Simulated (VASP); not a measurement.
# Cd (P6_3/mmc) in VASP: notebook

Runs on Cd. Level: r2SCAN. Tasks: single point.

Everything below comes from runs of VASP 6.6.1. Logs are shortened: lines on timing, memory, paths and dates and some standing lists are left out, and cuts for length are marked.

**1. The cell of the first run**

It takes space group P6_3/mmc (No. 194, hexagonal). The conventional cell has a = 3.021 Å, b = 3.021 Å, c = 5.640 Å, α = 90.00°, β = 90.00°, γ = 120.00°. Within 4.0 Å of Cd (site symmetry -6m2) lie 12 Cd at 3.02 to 3.32 Å.

**2. Single point, r2SCAN (biaxial strain in the a-b plane: +2.0 %, then relaxed in part)**

The input, POSCAR:

```
Cd
1.0
    3.0210196938      0.0000000000      0.0000000000
   -1.5105098469      2.6162798001      0.0000000000
    0.0000000000      0.0000000000      5.6398626705
Cd
2
Direct
    0.3333333333      0.6666666667      0.2500000000
    0.6666666667      0.3333333333      0.7500000000
```

The input, INCAR.step1:

```
PREC     = Accurate       # precision mode
ENCUT    = 520            # plane-wave cutoff, eV
ISMEAR   = 0              # smearing method
SIGMA    = 0.1            # smearing width, eV
LREAL    = F              # projectors in reciprocal space
LASPH    = T              # aspherical terms in the spheres
NELM     = 100            # most SCF steps
NBANDS   = 19             # bands
GGA      = PE             # functional
ALGO     = Normal         # electronic algorithm
EDIFF    = 1E-4           # SCF threshold, eV
LWAVE    = T              # write WAVECAR
LCHARG   = F              # write CHGCAR
```

The input, INCAR.step2:

```
PREC     = Accurate       # precision mode
ENCUT    = 520            # plane-wave cutoff, eV
EDIFF    = 1E-6           # SCF threshold, eV
ISMEAR   = 0              # smearing method
SIGMA    = 0.1            # smearing width, eV
LREAL    = F              # projectors in reciprocal space
LASPH    = T              # aspherical terms in the spheres
NELM     = 100            # most SCF steps
ALGO     = Normal         # electronic algorithm
ISIF     = 2              # what is computed and relaxed
LWAVE    = F              # write WAVECAR
LCHARG   = F              # write CHGCAR
METAGGA  = R2SCAN         # meta-GGA
LMIXTAU  = T            
NBANDS   = 19             # bands
ISTART   = 1
```

The input, KPOINTS:

```
Automatic mesh
0
Gamma
  24 24 10
```

Potentials or basis: VASP PAW PBE potentials, release 64 (Cd).

The run is started by

```bash
cat potpaw_PBE.64/Cd/POTCAR > POTCAR
cp INCAR.step1 INCAR
mpirun -np 1 vasp_std > vasp.out
cp INCAR.step2 INCAR
mpirun -np 1 vasp_std > vasp.out
```

OUTCAR:

```text
PREC = Accurate
   ENCUT = 520
   EDIFF = 1E-6
   ISMEAR = 0
   LREAL = F
   LASPH = T
   NELM = 100
   ISIF = 2
   METAGGA = R2SCAN
   ISTART = 1

 ion  position               nearest neighbor table
   1  0.333  0.667  0.250-   2 3.32   2 3.32   2 3.32   2 3.32   2 3.32   2 3.32
   2  0.667  0.333  0.750-   1 3.32   1 3.32   1 3.32   1 3.32   1 3.32   1 3.32

  LATTYP: Found a hexagonal cell.
 ALAT       =     3.0210196938
 C/A-ratio  =     1.8668738513

  Lattice vectors:

 A1 = (   3.0210196938,   0.0000000000,   0.0000000000)
 A2 = (  -1.5105098469,   2.6162798001,   0.0000000000)
 A3 = (   0.0000000000,   0.0000000000,   5.6398626705)

Analysis of symmetry for initial positions (statically):
=====================================================================
 Subroutine PRICEL returns:
 Original cell was already a primitive cell.

 Routine SETGRP: Setting up the symmetry group for a
 hexagonal supercell.

 Subroutine GETGRP returns: Found 24 space group operations
 (whereof 12 operations were pure point group operations)
 out of a pool of 24 trial point group operations.

The static configuration has the point symmetry D_3d.
 The point group associated with its full space group is D_6h.

Analysis of symmetry for dynamics (positions and initial velocities):
=====================================================================
 Subroutine PRICEL returns:
 Original cell was already a primitive cell.

 Routine SETGRP: Setting up the symmetry group for a
 hexagonal supercell.

 Subroutine GETGRP returns: Found 24 space group operations
 (whereof 12 operations were pure point group operations)
 out of a pool of 24 trial point group operations.

The dynamic configuration has the point symmetry D_3d.
 The point group associated with its full space group is D_6h.

 Subroutine INISYM returns: Found 24 space group operations
 (whereof 12 operations are pure point group operations),
 and found     1 'primitive' translations

----------------------------------------------------------------------------------------

                                     Primitive cell

  volume of cell :      44.5765

  direct lattice vectors                    reciprocal lattice vectors
     3.021019694  0.000000000  0.000000000     0.331014062  0.191111058  0.000000000
    -1.510509847  2.616279800  0.000000000     0.000000000  0.382222116  0.000000000
     0.000000000  0.000000000  5.639862671     0.000000000  0.000000000  0.177309282

  length of vectors
     3.021019694  3.021019694  5.639862671     0.382222116  0.382222116  0.177309282

  position of ions in fractional coordinates (direct lattice)
     0.333333333  0.666666667  0.250000000
     0.666666667  0.333333333  0.750000000

  ion indices of the primitive-cell ions
   primitive index   ion index
                 1           1
                 2           2

----------------------------------------------------------------------------------------

 KPOINTS: Automatic mesh

Automatic generation of k-mesh.
 Grid dimensions read from file:
 generate k-points for:   24   24   10

 Generating k-lattice:

  Cartesian coordinates                     Fractional coordinates (reciprocal lattice)
     0.013792253  0.007962961  0.000000000     0.041666667  0.000000000  0.000000000
     0.000000000  0.015925921  0.000000000     0.000000000  0.041666667  0.000000000
     0.000000000  0.000000000  0.017730928     0.000000000  0.000000000  0.100000000

  Length of vectors
     0.015925921  0.015925921  0.017730928

  Shift w.r.t. Gamma in fractional coordinates (k-lattice)
     0.000000000  0.000000000  0.000000000

 Subroutine IBZKPT returns following result:
 ===========================================

 Found    366 irreducible k-points:

 Following reciprocal coordinates:
            Coordinates               Weight
  0.000000  0.000000  0.000000      1.000000
  0.041667  0.000000  0.000000      6.000000
  0.083333 -0.000000  0.000000      6.000000
  0.125000  0.000000  0.000000      6.000000
  0.166667  0.000000  0.000000      6.000000
  0.208333 -0.000000  0.000000      6.000000
[... 16 lines left out ...]
  0.416667  0.041667  0.000000     12.000000
  0.458333  0.041667  0.000000     12.000000
 [... further k-points ...]
   k-points           NKPTS =    366   k-points in BZ     NKDIM =    366   number of bands    NBANDS=     19
   number of dos      NEDOS =    301   number of ions     NIONS =      2
   total plane-waves  NPLWV =  24192
   dimension x,y,z NGX =    24 NGY =   24 NGZ =   42
   dimension x,y,z NGXF=    48 NGYF=   48 NGZF=   84
   ions per type =               2
   NGX,Y,Z   is equivalent  to a cutoff of  13.21, 13.21, 12.38 a.u.
   NGXF,Y,Z  is equivalent  to a cutoff of  26.41, 26.41, 24.76 a.u.
 SYSTEM =  unknown system
   PREC   = accura    normal or accurate (medium, high low for compatibility)
   ISTART =      1    job   : 0-new  1-cont  2-samecut
   ICHARG =      0    charge: 1-file 2-atom 10-const
   ISPIN  =      1    spin polarized calculation?
   LNONCOLLINEAR =      F non collinear calculations
   LSORBIT =      F    spin-orbit coupling
   LASPH  =      T    aspherical Exc in radial PAW
   ENCUT  =  520.0 eV  38.22 Ry    6.18 a.u.   5.62  5.62 10.49*2*pi/ulx,y,z
   NELM   =    100;   NELMIN=  2; NELMDL=  0     # of ELM steps
   EDIFF  = 0.1E-05   stopping-criterion for ELM
   LREAL  =      F    real-space projection
   EDIFFG = 0.1E-04   stopping-criterion for IOM
   NSW    =      0    number of steps for IOM
   IBRION =     -1    ionic relax: 0-MD 1-quasi-New 2-CG
   NFREE  =      0    steps in history (QN), initial steepest desc. (CG)
   ISIF   =      2    stress and relaxation
   ISYM   =      2    0-nonsym 1-usesym 2-fastsym
   POTIM  = 0.5000    time-step for ionic-motion
   TEBEG  =    0.0;   TEEND  =   0.0 temperature during run
   PSTRESS=    0.0 pullay stress
   NELECT =      24.0000    total number of electrons
   NUPDOWN=      -1.0000    fix difference up-down
   EMIN   =  10.00;   EMAX   =-10.00  energy-range for DOS
   EFERMI =   0.00;   METHOD = LEGACY
   ISMEAR =     0;   SIGMA  =   0.10  broadening in eV -4-tet -1-fermi 0-gaus
   EFERMI_NEDOS =   21; number of points for ismear=-14 and -15
   IALGO  =     38    algorithm
   IMIX   =      4    mixing-type and parameters
     AMIX     =   0.40;   BMIX     =  1.00
     AMIX_MAG =   1.60;   BMIX_MAG =  1.00
  volume/ion in A,a.u.               =      22.29       150.41
  Fermi-wavevector in a.u.,A,eV,Ry     =   1.331813  2.516761 24.132995  1.773725
  Thomas-Fermi vector in A             =   2.460795
   LORBIT       =      0    0 simple, 1 ext, 2 COOP (PROOUT), +10 PAW based schemes
   METAGGA = R2SCAN    functional components
   LHFCALC =     F    Hartree Fock is set to
   AEXX    =    0.0000 exact exchange contribution
   IVDW    =     0    specifies the selected vdW correction
   LEPSILON=     F    determine dielectric tensor
   LRPA    =     F    only Hartree local field effects (RPA)
 non-spin polarized calculation
 Gauss-broadening in eV      SIGMA  =   0.10
  energy-cutoff  :      520.00
  volume of cell :       44.58
 maximum number of plane-waves:      1232
 NGX is ok and might be reduce to    24

 number of electron      23.9999995 magnetization

 Free energy of the ion-electron system (eV)
  ---------------------------------------------------
  ext. energy  EPLUGINS =         0.00000000
  ---------------------------------------------------
  free energy    TOTEN  =       -40.19267281 eV

  energy without entropy =      -40.19094238  energy(sigma->0) =      -40.19180759

 E-fermi :   2.7624     XC(G=0): -11.6228

 val. band max:        2.7503977019   @ k =   0.3333   0.3333   0.1000
 cond. band min:       2.7823481640   @ k =   0.5000   0.0000   0.5000
 fundamental gap:      0.0319504622
 Fermi energy:         2.7624309777

 k-point     1 :       0.0000    0.0000    0.0000
  band No.  band energies     occupation
      1      -7.5119      2.00000
      2      -7.2375      2.00000
      3      -6.8948      2.00000
      4      -6.8948      2.00000
      5      -6.8438      2.00000
      6      -6.8438      2.00000
[... 11 lines left out ...]
     18      18.1611      0.00000
     19      18.8005      0.00000

 k-point     2 :       0.0417    0.0000    0.0000
  band No.  band energies     occupation
      1      -7.4945      2.00000
      2      -7.2222      2.00000
      3      -6.9013      2.00000
      4      -6.8794      2.00000
      5      -6.8499      2.00000
      6      -6.8290      2.00000
[... 11 lines left out ...]
     18      18.1574      0.00000
     19      19.0549      0.00000

 k-point     3 :       0.0833   -0.0000    0.0000
  band No.  band energies     occupation
      1      -7.4460      2.00000
      2      -7.1835      2.00000
      3      -6.9178      2.00000
      4      -6.8661      2.00000
      5      -6.8340      2.00000
      6      -6.7853      2.00000
[... 11 lines left out ...]
     18      18.1178      0.00000
     19      19.2858      0.00000

 k-point     4 :       0.1250    0.0000    0.0000
  band No.  band energies     occupation
      1      -7.3811      2.00000
      2      -7.1383      2.00000
      3      -6.9446      2.00000
      4      -6.8748      2.00000
      5      -6.7610      2.00000
      6      -6.7151      2.00000
[... 407 lines left out ...]
     18      15.9151      0.00000
     19      16.1145      0.00000

 k-point    23 :       0.4167    0.0417    0.0000
  band No.  band energies     occupation
      1      -7.6083      2.00000
      2      -7.3985      2.00000
      3      -7.2705      2.00000
      4      -6.8249      2.00000
      5      -6.6874      2.00000
      6      -6.6036      2.00000
[... 11 lines left out ...]
     18      15.6536      0.00000
     19      16.0334      0.00000

 k-point    24 :       0.4583    0.0417    0.0000
  band No.  band energies     occupation
      1      -7.6272      2.00000
      2      -7.4176      2.00000
      3      -7.2967      2.00000
      4      -6.8395      2.00000
      5      -6.6968      2.00000
      6      -6.5833      2.00000
[... 11 lines left out ...]
     18      15.5202      0.00000
     19      15.9933      0.00000

 [... further k-points ...]

------------------------ aborting loop because EDIFF is reached ----------------------------------------

  FORCE on cell =-STRESS in cart. coord.  units (eV):
  Direction    XX          YY          ZZ          XY          YZ          ZX
  --------------------------------------------------------------------------------------
  -------------------------------------------------------------------------------------
  Total       -0.4914398     -0.4914398      0.0519184      0.0000000     -0.0000000      0.0000000
  in kB      -17.6634139    -17.6634139      1.8660599      0.0000000     -0.0000000      0.0000000
  external PRESSURE =     -11.1535893 kB  Pullay stress =       0.0000000 kB

 VOLUME and BASIS-vectors are now :
 -----------------------------------------------------------------------------
  energy-cutoff  :      520.00
  volume of cell :       44.58
      direct lattice vectors                 reciprocal lattice vectors
     3.021019694  0.000000000  0.000000000     0.331014062  0.191111058  0.000000000
    -1.510509847  2.616279800  0.000000000     0.000000000  0.382222116  0.000000000
     0.000000000  0.000000000  5.639862671     0.000000000  0.000000000  0.177309282

 POSITION                                       TOTAL-FORCE (eV/Angst)
 -----------------------------------------------------------------------------------
     -0.00000      1.74419      1.40997        -0.000000      0.000000      0.000000
      1.51051      0.87209      4.22990         0.000000     -0.000000      0.000000
 -----------------------------------------------------------------------------------
    total drift:                               -0.000000      0.000000      0.000000

  FREE ENERGIE OF THE ION-ELECTRON SYSTEM (eV)
  ---------------------------------------------------
  free  energy   TOTEN  =       -40.1926728104 eV

  energy  without entropy=      -40.1909423788  energy(sigma->0) =      -40.19180759
```

Run time: 17 min. Hardware: 1 thread of Intel Xeon 8259CL, shared host; peak memory 0.37 GiB.

Results:

| Item | Value |
| --- | --- |
| Free energy | -40.1927 eV |
| Pressure | -1.1 GPa |
| Band gap on the k mesh | zero (bands 12 and 13 overlap by 4.29 eV) |

Caveat: the cell differs from its parent crystal (biaxial strain in the a-b plane: +2.0 %, then relaxed in part); the PAW data sets were made with another functional, which shifts forces and pressure a little.

(Continued in part 2 of 2.)

The gap in the log of VASP goes by the Fermi energy; the results here count the filled bands.